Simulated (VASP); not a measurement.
# Hg2O (Immm) in VASP: single point with PBE

Aim: the single point of Hg2O with PBE.

Program: VASP 6.6.1. These are calculated values, not measurements. Logs are shortened: lines on timing, memory, paths and dates and some standing lists are left out, and cuts for length are marked.

## Step 1: The cell of the first run

Symmetry: Immm, No. 71, orthorhombic system. The conventional cell has a = 3.334 Å, b = 5.942 Å, c = 6.624 Å, α = 90.00°, β = 90.00°, γ = 90.00°. Within 3.1 Å of Hg (site symmetry m2m) lie 2 O at 2.34 Å and 1 Hg at 2.64 Å. Within 3.1 Å of O (site symmetry mmm) lie 4 Hg at 2.34 Å.

The cell was generated, and may not be a known phase.

## Step 2: Single point, PBE

The input, INCAR:

```
SYSTEM = Hg2O
PREC = Accurate
ENCUT = 600
EDIFF = 1E-6
ISMEAR = 0
SIGMA = 0.15
LREAL = .False.
LASPH = .True.
NELM = 120
ALGO = Normal
ISIF = 2
LWAVE = .False.
LCHARG = .True.
GGA = PE
LELF = .True.
LVHAR = .True.
NBANDS = 22
GGA_COMPAT = .False.
```

The input, KPOINTS:

```
regular mesh
0
Gamma
  5 5 5
  0 0 0
```

The input, POSCAR:

```
Hg2O
1.0
   -1.6670249518      3.3118880658      2.9708740480
    1.6670249518     -3.3118880658      2.9708740480
    1.6670249518      3.3118880658     -2.9708740480
Hg O
2 1
Direct
    0.7774635362      0.7774635362      0.0000000000
    0.2225364638      0.2225364638      0.0000000000
    0.5000000000      0.0000000000      0.5000000000
```

Potentials or basis: VASP PAW PBE potentials, release 64 (Hg, O).

On the command line:

```console
$ cat potpaw_PBE.64/Hg/POTCAR potpaw_PBE.64/O/POTCAR > POTCAR
$ mpirun -np 1 vasp_std > vasp.out
```

OUTCAR:

```text
SYSTEM = Hg2O
   PREC = Accurate
   ENCUT = 600
   EDIFF = 1E-6
   ISMEAR = 0
   LREAL = .False.
   LASPH = .True.
   NELM = 120
   ISIF = 2
   GGA = PE

 ion  position               nearest neighbor table
   1  0.777  0.777  0.000-   3 2.34   3 2.34   2 2.64   2 3.30   2 3.72   2 3.72   2 3.72   2 3.72

   2  0.223  0.223  0.000-   3 2.34   3 2.34   1 2.64   1 3.30   1 3.72   1 3.72   1 3.72   1 3.72

   3  0.500  0.000  0.500-   1 2.34   2 2.34   1 2.34   2 2.34

  LATTYP: Found a body centered orthorhombic cell.
 ALAT       =     3.3340499036
 B/A-ratio  =     1.7821413200
 C/A-ratio  =     1.9867057552

  Lattice vectors:

 A1 = (   1.6670249518,  -3.3118880658,  -2.9708740480)
 A2 = (  -1.6670249518,  -3.3118880658,   2.9708740480)
 A3 = (  -1.6670249518,   3.3118880658,  -2.9708740480)

Analysis of symmetry for initial positions (statically):
=====================================================================
 Subroutine PRICEL returns:
 Original cell was already a primitive cell.

 Routine SETGRP: Setting up the symmetry group for a
 body centered orthorhombic supercell.

 Subroutine GETGRP returns: Found  8 space group operations
 (whereof  8 operations were pure point group operations)
 out of a pool of  8 trial point group operations.

The static configuration has the point symmetry D_2h.

Analysis of symmetry for dynamics (positions and initial velocities):
=====================================================================
 Subroutine PRICEL returns:
 Original cell was already a primitive cell.

 Routine SETGRP: Setting up the symmetry group for a
 body centered orthorhombic supercell.

 Subroutine GETGRP returns: Found  8 space group operations
 (whereof  8 operations were pure point group operations)
 out of a pool of  8 trial point group operations.

The dynamic configuration has the point symmetry D_2h.

 Subroutine INISYM returns: Found  8 space group operations
 (whereof  8 operations are pure point group operations),
 and found     1 'primitive' translations

----------------------------------------------------------------------------------------

                                     Primitive cell

  volume of cell :      65.6088

  direct lattice vectors                    reciprocal lattice vectors
    -1.667024952  3.311888066  2.970874048     0.000000000  0.150971286  0.168300639
     1.667024952 -3.311888066  2.970874048     0.299935523  0.000000000  0.168300639
     1.667024952  3.311888066 -2.970874048     0.299935523  0.150971286  0.000000000

  length of vectors
     4.751175366  4.751175366  4.751175366     0.226091650  0.343927932  0.335788098

  position of ions in fractional coordinates (direct lattice)
     0.777463536  0.777463536  0.000000000
     0.222536464  0.222536464  0.000000000
     0.500000000  0.000000000  0.500000000

  ion indices of the primitive-cell ions
   primitive index   ion index
                 1           1
                 2           2
                 3           3

----------------------------------------------------------------------------------------

 KPOINTS: regular mesh

Automatic generation of k-mesh.
 Grid dimensions read from file:
 generate k-points for:    5    5    5

 Generating k-lattice:

  Cartesian coordinates                     Fractional coordinates (reciprocal lattice)
     0.000000000  0.030194257  0.033660128     0.200000000 -0.000000000  0.000000000
     0.059987105  0.000000000  0.033660128    -0.000000000  0.200000000  0.000000000
     0.059987105  0.030194257  0.000000000     0.000000000 -0.000000000  0.200000000

  Length of vectors
     0.045218330  0.068785586  0.067157620

  Shift w.r.t. Gamma in fractional coordinates (k-lattice)
     0.000000000  0.000000000  0.000000000

 Subroutine IBZKPT returns following result:
 ===========================================

 Found     27 irreducible k-points:

 Following reciprocal coordinates:
            Coordinates               Weight
  0.000000  0.000000  0.000000      1.000000
  0.200000  0.000000 -0.000000      4.000000
  0.400000  0.000000 -0.000000      4.000000
  0.000000  0.200000 -0.000000      4.000000
  0.200000  0.200000 -0.000000      8.000000
  0.400000  0.200000 -0.000000      8.000000
[... 16 lines left out ...]
 -0.400000 -0.200000  0.200000      4.000000
 -0.200000 -0.200000  0.200000      2.000000
 [... further k-points ...]
   k-points           NKPTS =     27   k-points in BZ     NKDIM =     27   number of bands    NBANDS=     22
   number of dos      NEDOS =    301   number of ions     NIONS =      3
   total plane-waves  NPLWV =  64000
   dimension x,y,z NGX =    40 NGY =   40 NGZ =   40
   dimension x,y,z NGXF=    80 NGYF=   80 NGZF=   80
   ions per type =               2   1
   NGX,Y,Z   is equivalent  to a cutoff of  14.00, 14.00, 14.00 a.u.
   NGXF,Y,Z  is equivalent  to a cutoff of  27.99, 27.99, 27.99 a.u.
 SYSTEM =  Hg2O
   PREC   = accura    normal or accurate (medium, high low for compatibility)
   ISTART =      0    job   : 0-new  1-cont  2-samecut
   ICHARG =      2    charge: 1-file 2-atom 10-const
   ISPIN  =      1    spin polarized calculation?
   LNONCOLLINEAR =      F non collinear calculations
   LSORBIT =      F    spin-orbit coupling
   LASPH  =      T    aspherical Exc in radial PAW
   ENCUT  =  600.0 eV  44.10 Ry    6.64 a.u.   9.49  9.49  9.49*2*pi/ulx,y,z
   NELM   =    120;   NELMIN=  2; NELMDL= -5     # of ELM steps
   EDIFF  = 0.1E-05   stopping-criterion for ELM
   LREAL  =      F    real-space projection
   EDIFFG = 0.1E-04   stopping-criterion for IOM
   NSW    =      0    number of steps for IOM
   IBRION =     -1    ionic relax: 0-MD 1-quasi-New 2-CG
   NFREE  =      0    steps in history (QN), initial steepest desc. (CG)
   ISIF   =      2    stress and relaxation
   ISYM   =      2    0-nonsym 1-usesym 2-fastsym
   POTIM  = 0.5000    time-step for ionic-motion
   TEBEG  =    0.0;   TEEND  =   0.0 temperature during run
   PSTRESS=    0.0 pullay stress
   NELECT =      30.0000    total number of electrons
   NUPDOWN=      -1.0000    fix difference up-down
   EMIN   =  10.00;   EMAX   =-10.00  energy-range for DOS
   EFERMI =   0.00;   METHOD = LEGACY
   ISMEAR =     0;   SIGMA  =   0.15  broadening in eV -4-tet -1-fermi 0-gaus
   EFERMI_NEDOS =   21; number of points for ismear=-14 and -15
   IALGO  =     38    algorithm
   IMIX   =      4    mixing-type and parameters
     AMIX     =   0.40;   BMIX     =  1.00
     AMIX_MAG =   1.60;   BMIX_MAG =  1.00
  volume/ion in A,a.u.               =      21.87       147.58
  Fermi-wavevector in a.u.,A,eV,Ry     =   1.261231  2.383381 21.642832  1.590703
  Thomas-Fermi vector in A             =   2.394700
   LORBIT       =      0    0 simple, 1 ext, 2 COOP (PROOUT), +10 PAW based schemes
   GGA     = PE    functional components
   LHFCALC =     F    Hartree Fock is set to
   AEXX    =    0.0000 exact exchange contribution
   IVDW    =     0    specifies the selected vdW correction
   LEPSILON=     F    determine dielectric tensor
   LRPA    =     F    only Hartree local field effects (RPA)
 non-spin polarized calculation
 Gauss-broadening in eV      SIGMA  =   0.15
  energy-cutoff  :      600.00
  volume of cell :       65.61
 maximum number of plane-waves:      2211
 NGX is ok and might be reduce to    40

 number of electron      30.0000001 magnetization

 Free energy of the ion-electron system (eV)
  ---------------------------------------------------
  ext. energy  EPLUGINS =         0.00000000
  ---------------------------------------------------
  free energy    TOTEN  =        -5.38688131 eV

  energy without entropy =       -5.37609730  energy(sigma->0) =       -5.38148930

 E-fermi :   0.5094     XC(G=0):  -9.7951

 val. band max:        0.4466169972   @ k =   0.4000   0.2000  -0.0000
 cond. band min:       0.6745057462   @ k =   0.4000   0.0000  -0.0000
 fundamental gap:      0.2278887489
 Fermi energy:         0.5094282884

 k-point     1 :       0.0000    0.0000    0.0000
  band No.  band energies     occupation
      1     -16.2099      2.00000
      2      -6.3759      2.00000
      3      -5.9814      2.00000
      4      -5.9529      2.00000
      5      -5.9078      2.00000
      6      -5.2901      2.00000
[... 14 lines left out ...]
     21      13.0310      0.00000
     22      13.0407      0.00000

 k-point     2 :       0.2000    0.0000   -0.0000
  band No.  band energies     occupation
      1     -16.1970      2.00000
      2      -6.2630      2.00000
      3      -6.0622      2.00000
      4      -5.8287      2.00000
      5      -5.7848      2.00000
      6      -5.2378      2.00000
[... 14 lines left out ...]
     21      12.0572      0.00000
     22      12.8170      0.00000

 k-point     3 :       0.4000    0.0000   -0.0000
  band No.  band energies     occupation
      1     -16.1761      2.00000
      2      -6.1736      2.00000
      3      -6.0119      2.00000
      4      -5.5152      2.00000
      5      -5.4440      2.00000
      6      -5.1992      2.00000
[... 14 lines left out ...]
     21      11.3248      0.00000
     22      14.0586      0.00000

 k-point     4 :       0.0000    0.2000   -0.0000
  band No.  band energies     occupation
      1     -16.1309      2.00000
      2      -6.4935      2.00000
      3      -5.7677      2.00000
      4      -5.7404      2.00000
      5      -5.6605      2.00000
      6      -5.0994      2.00000
[... 14 lines left out ...]
     21      10.5969      0.00000
     22      10.6205      0.00000

 k-point     5 :       0.2000    0.2000   -0.0000
  band No.  band energies     occupation
      1     -16.1156      2.00000
      2      -6.0590      2.00000
      3      -5.7906      2.00000
      4      -5.5367      2.00000
      5      -5.4995      2.00000
      6      -5.1245      2.00000
[... 14 lines left out ...]
     21      10.7908      0.00000
     22      12.4588      0.00000

 k-point     6 :       0.4000    0.2000   -0.0000
  band No.  band energies     occupation
      1     -16.1096      2.00000
      2      -6.0371      2.00000
      3      -5.7676      2.00000
      4      -5.4865      2.00000
      5      -5.3921      2.00000
      6      -5.1774      2.00000
[... 14 lines left out ...]
     21      10.4581      0.00000
     22      13.0491      0.00000

 k-point     7 :      -0.4000    0.2000    0.0000
  band No.  band energies     occupation
      1     -16.1212      2.00000
      2      -6.4770      2.00000
      3      -5.7246      2.00000
      4      -5.6639      2.00000
      5      -5.6055      2.00000
      6      -5.2322      2.00000
[... 324 lines left out ...]
      6      -5.1849      2.00000
[... 14 lines left out ...]
     21      11.5500      0.00000
     22      13.2071      0.00000

 k-point    21 :       0.2000   -0.2000    0.2000
  band No.  band energies     occupation
      1     -16.1945      2.00000
      2      -6.3611      2.00000
      3      -5.9423      2.00000
      4      -5.8883      2.00000
      5      -5.8140      2.00000
      6      -5.2454      2.00000
[... 14 lines left out ...]
     21      12.3488      0.00000
     22      13.8038      0.00000

 k-point    22 :       0.4000   -0.2000    0.2000
  band No.  band energies     occupation
      1     -16.1773      2.00000
      2      -6.2387      2.00000
      3      -6.0262      2.00000
      4      -5.7535      2.00000
      5      -5.5877      2.00000
      6      -5.1932      2.00000
[... 14 lines left out ...]
     21      13.6589      0.00000
     22      13.9348      0.00000

 k-point    23 :      -0.4000   -0.2000    0.2000
  band No.  band energies     occupation
      1     -16.1692      2.00000
      2      -6.1801      2.00000
      3      -5.9946      2.00000
      4      -5.4147      2.00000
      5      -5.3798      2.00000
      6      -5.2074      2.00000
[... 14 lines left out ...]
     21      12.5722      0.00000
     22      14.4188      0.00000

 k-point    24 :      -0.2000   -0.2000    0.2000
  band No.  band energies     occupation
      1     -16.1815      2.00000
      2      -6.1970      2.00000
      3      -6.0277      2.00000
      4      -5.6194      2.00000
      5      -5.4597      2.00000
      6      -5.1966      2.00000
[... 14 lines left out ...]
     21      11.2416      0.00000
     22      12.8167      0.00000

 [... further k-points ...]

------------------------ aborting loop because EDIFF is reached ----------------------------------------

  FORCE on cell =-STRESS in cart. coord.  units (eV):
  Direction    XX          YY          ZZ          XY          YZ          ZX
  --------------------------------------------------------------------------------------
  -------------------------------------------------------------------------------------
  Total        0.3635654      0.2045248      0.5967750      0.0000000      0.0000000      0.0000000
  in kB        8.8783271      4.9945303     14.5733434      0.0000000      0.0000000      0.0000000
  external PRESSURE =       9.4820670 kB  Pullay stress =       0.0000000 kB

 VOLUME and BASIS-vectors are now :
 -----------------------------------------------------------------------------
  energy-cutoff  :      600.00
  volume of cell :       65.61
      direct lattice vectors                 reciprocal lattice vectors
    -1.667024952  3.311888066  2.970874048     0.000000000  0.150971286  0.168300639
     1.667024952 -3.311888066  2.970874048     0.299935523  0.000000000  0.168300639
     1.667024952  3.311888066 -2.970874048     0.299935523  0.150971286  0.000000000

 POSITION                                       TOTAL-FORCE (eV/Angst)
 -----------------------------------------------------------------------------------
      0.00000      0.00000      4.61949        -0.000000     -0.000000     -0.015204
      0.00000      0.00000      1.32226         0.000000      0.000000      0.015204
      0.00000      3.31189      0.00000         0.000000      0.000000      0.000000
 -----------------------------------------------------------------------------------
    total drift:                               -0.000000     -0.000000     -0.000000

  FREE ENERGIE OF THE ION-ELECTRON SYSTEM (eV)
  ---------------------------------------------------
  free  energy   TOTEN  =        -5.3868813054 eV

  energy  without entropy=       -5.3760972953  energy(sigma->0) =       -5.38148930
```

Run time: 68 s. Hardware: 1 thread of Intel Xeon (Emerald Rapids), shared host; peak memory 0.25 GiB.

What came out:

```yaml
Free_energy: -5.3869 eV
Pressure: 0.9 GPa
Largest_force: 0.015 eV/Å
Band_gap_on_the_k_mesh: zero (bands 15 and 16 overlap by 0.10 eV)
```

Forces on the atoms (eV/Å):
```
Hg   0.000  0.000 -0.015
Hg   0.000  0.000  0.015
O    0.000  0.000  0.000
```

Caveat: the k points lie up to 0.42 Å⁻¹ apart; semilocal functionals underestimate gaps, and a narrow one can read as zero; spin-orbit coupling is left out, which moves the levels of the heavy elements.

The gap in the log of VASP goes by the Fermi energy; the results here count the filled bands.